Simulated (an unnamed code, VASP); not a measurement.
# ZnIn2O6 in VASP and in the unnamed code

INCAR

```
SYSTEM = ZnIn2O6
PREC = Accurate
ENCUT = 600
EDIFF = 1E-7
ISMEAR = 0
SIGMA = 0.1
LREAL = .False.
LASPH = .True.
NELM = 200
ALGO = Normal
ISIF = 3
LWAVE = .False.
LCHARG = .False.
ISPIN = 2
MAGMOM = 0 0 0 0.7 0.7 0.7 0.7 0.7 0.7
LORBIT = 11
GGA = PE
IBRION = 2
NSW = 90
EDIFFG = -0.04
GGA_COMPAT = .False.
NELMIN = 4
```

KPOINTS

```
regular mesh
0
Gamma
  3 3 6
  0 0 0
```

Contents of POSCAR:

```
ZnIn2O6
1.0
    6.0376622516      0.0000000000      0.0000000000
   -3.0188311258      5.2287688894      0.0000000000
    0.0000000000      0.0000000000      3.2710297902
Zn In O
1 2 6
Direct
    0.0000000000      0.0000000000      0.5000000000
    0.3333333333      0.6666666667      0.7698329408
    0.6666666667      0.3333333333      0.2301670592
    0.8116189200      0.6232378400      0.7235870621
    0.3767621600      0.1883810800      0.7235870621
    0.8116189200      0.1883810800      0.7235870621
    0.1883810800      0.3767621600      0.2764129379
    0.6232378400      0.8116189200      0.2764129379
    0.1883810800      0.8116189200      0.2764129379
```

Input for the unnamed code:

```yaml
crystal:
  lattice:
    - [6.0376622516, 0.0, 0.0]
    - [-3.0188311258, 5.2287688894, 0.0]
    - [0.0, 0.0, 3.2710297902]
  atoms:
    - { symbol: Zn, position: [0.0, 0.0, 0.5] }
    - { symbol: In, position: [0.3333333333, 0.6666666667, 0.7698329408] }
    - { symbol: In, position: [0.6666666667, 0.3333333333, 0.2301670592] }
    - { symbol: O, position: [0.81161892, 0.62323784, 0.7235870621], spin: 0.7 }
    - { symbol: O, position: [0.37676216, 0.18838108, 0.7235870621], spin: 0.7 }
    - { symbol: O, position: [0.81161892, 0.18838108, 0.7235870621], spin: 0.7 }
    - { symbol: O, position: [0.18838108, 0.37676216, 0.2764129379], spin: 0.7 }
    - { symbol: O, position: [0.62323784, 0.81161892, 0.2764129379], spin: 0.7 }
    - { symbol: O, position: [0.18838108, 0.81161892, 0.2764129379], spin: 0.7 }
basis:
  ecutwfc: 420
kpoints:
  mp_grid: { grid: [3, 3, 6] }
hamiltonian:
  xc: pbe
scf:
  occupations: { method: gaussian, width: 0.1 }
  lower_state_search: "off"
output:
  forces: true
  stress: true
  eigenvalues: true
  populations: true
magnetization:
  spin_polarized: true
relax:
  adjacent_minimum: "off"
  f_tol: 0.04
  max_steps: 70
  cell: { stress_tol: 0.4 }
```

Alike in both runs: task relaxation of cell and atoms; functional PBE; k mesh 3 × 3 × 6; occupations gaussian, width 0.1 eV; collinear spin.

```csv
,VASP,unnamed code
version,VASP 6.6.1,unnamed code
potentials or method,"VASP PAW PBE potentials, release 64 (Zn, In_d, O)","scalar-relativistic, plane waves, PAW"
plane-wave cutoff (eV),600,420
valence electrons in the cell,74,74
```

|  | VASP | unnamed code | unnamed code less VASP |
| --- | --- | --- | --- |
| gap on the k mesh at the Fermi level, each at its own relaxed structure (eV) | none | none | - |
| net moment per atom (μB) | 0.44 | 0.44 | 0.000 |
| size of the moment on the site where the two differ most (μB) | 0.58 | 0.63 | +0.052 |
| relaxed volume (Å³/atom) | 11.55 | 11.53 | -0.020 |
| relaxed length of the cell vector where the two differ most in proportion (Å) | 3.277 | 3.271 | -0.0059 |

Site moments also hang on the region over which each program counts them. A gap of «none» marks a metal or a gap that the smearing closes.

The k mesh is coarse, so the values compare programs but aren't converged.

Run times:

|  | VASP | unnamed code |
| --- | --- | --- |
| wall time | not given | 34 s |
| run on | 1 core | 1 thread |
| processor | Intel Xeon 6975P-C (Granite Rapids) | Arm Neoverse V1 |
| launch command | `mpirun -np 1 vasp_std > vasp.out` | `dft run input.yaml --threads 1 --pin off --max-ram 2560MiB --backend cpu --events-out ev --progress --plain --runs-dir out` |

Each run was timed once on a shared host, so it is rough. The unnamed code's time covers its whole relaxation, of 3 steps. The unnamed code was a development build. These times show the scale of the cost.
